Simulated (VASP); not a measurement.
Crystal: GeN.

```
Ge N
1.0
     2.03456   -3.49517    0.00000
     2.03456    3.49517    0.00000
     0.00000    0.00000    5.45448
Ge N
4 4
Direct
  0.62591 0.37409 0.75000
  0.37409 0.62591 0.25000
  0.34486 0.34486 0.50000
  0.65514 0.65514 0.00000
  0.44151 0.90565 0.84034
  0.55849 0.09435 0.34034
  0.90565 0.44151 0.15966
  0.09435 0.55849 0.65966
```

The cell was generated, and may not be a known phase.

| Property | Result |
| --- | --- |
| Program | VASP 6.6.1 |
| Task | relaxation of cell and atoms |
| Functional | PBE |
| Potentials or basis | VASP PAW PBE potentials, release 64 (Ge_d, N) |
| Cutoff | 600 eV |
| k mesh | 6 × 6 × 4 |
| Occupations | gaussian, width 0.1 eV |
| Spin | no spin polarisation |

At the start: pressure 182.0 GPa; volume 9.70 Å³/atom.

Task: How do energy, volume and symmetry change on relaxing?

Result: Over 75 steps the energy falls by 3885.5 meV/atom and the volume is 14.05 Å³/atom (+44.9 %); space group C222_1 (No. 20, to 0.1 Å) before and after.

The path:
```csv
step,energy change (eV),largest force (eV/Å),pressure (GPa),volume (Å³)
1,0.0000,22.3406,182.00,77.58
3,-24.2991,4.0802,-4.93,142.03
5,-25.0791,6.6416,11.85,116.68
7,-27.7915,3.1942,-13.58,139.79
9,-28.6024,6.5338,12.76,121.04
11,-29.3231,0.7158,-1.01,125.87
13,-29.4209,0.6049,-0.25,124.89
15,-29.6101,0.6390,0.25,121.65
17,-29.7916,0.7139,2.83,120.17
19,-29.8428,2.3111,5.78,118.68
21,-29.9265,2.1447,5.33,118.68
23,-30.1953,1.0564,3.13,118.44
25,-30.2020,1.2052,3.17,118.30
27,-30.2109,0.9625,2.71,118.18
29,-30.2589,0.5451,1.49,118.57
31,-30.3400,1.1913,-1.95,120.23
33,-30.5117,0.7991,-1.97,120.70
35,-30.6216,1.8603,-0.67,121.64
37,-30.7472,0.5088,-2.02,120.88
39,-30.8025,0.5066,-2.33,118.89
41,-30.8237,1.4705,3.79,110.94
43,-30.8901,0.4914,0.73,113.15
45,-30.9184,0.3651,0.74,111.59
47,-30.9544,0.9769,1.33,110.80
49,-30.9776,0.2073,0.16,111.26
51,-30.9824,0.1949,-0.32,111.30
53,-31.0029,0.2154,0.46,110.82
55,-31.0060,0.2711,0.97,110.53
57,-31.0173,0.5163,-0.27,111.19
59,-31.0353,0.4647,-0.33,111.61
61,-31.0506,0.3928,-1.14,113.50
63,-31.0652,0.2077,0.01,112.50
65,-31.0701,0.2540,0.24,112.30
67,-31.0773,0.1880,0.24,111.50
69,-31.0816,0.0627,0.30,111.80
71,-31.0830,0.0921,0.15,112.13
73,-31.0834,0.0493,-0.13,112.26
75,-31.0844,0.0297,-0.12,112.38
```

Final structure:
```cif
data_structure
_symmetry_space_group_name_H-M 'P 1'
_symmetry_Int_Tables_number 1
_cell_length_a 4.8871
_cell_length_b 4.8871
_cell_length_c 6.5332
_cell_angle_alpha 90.000
_cell_angle_beta 90.000
_cell_angle_gamma 133.927
_cell_volume 112.38
loop_
_atom_site_label
_atom_site_type_symbol
_atom_site_fract_x
_atom_site_fract_y
_atom_site_fract_z
_atom_site_occupancy
Ge1 Ge 0.65786 0.34214 0.75000 1
Ge2 Ge 0.34214 0.65786 0.25000 1
Ge3 Ge 0.11921 0.11921 0.50000 1
Ge4 Ge 0.88079 0.88079 0.00000 1
N1 N 0.48350 0.83302 0.77367 1
N2 N 0.51650 0.16698 0.27367 1
N3 N 0.83302 0.48350 0.22633 1
N4 N 0.16698 0.51650 0.72633 1
```

Caveat: the volume moved by over 15 % at a fixed basis, so the end points are rough.

The PBE cell relaxation behind this (8 atoms in its input) needed 58 min (wall time) on one MPI rank of Intel Xeon 6975P-C (Granite Rapids). Command: `mpirun -np 1 vasp_std > vasp.out`. The host was shared with other jobs, which can slow a run.
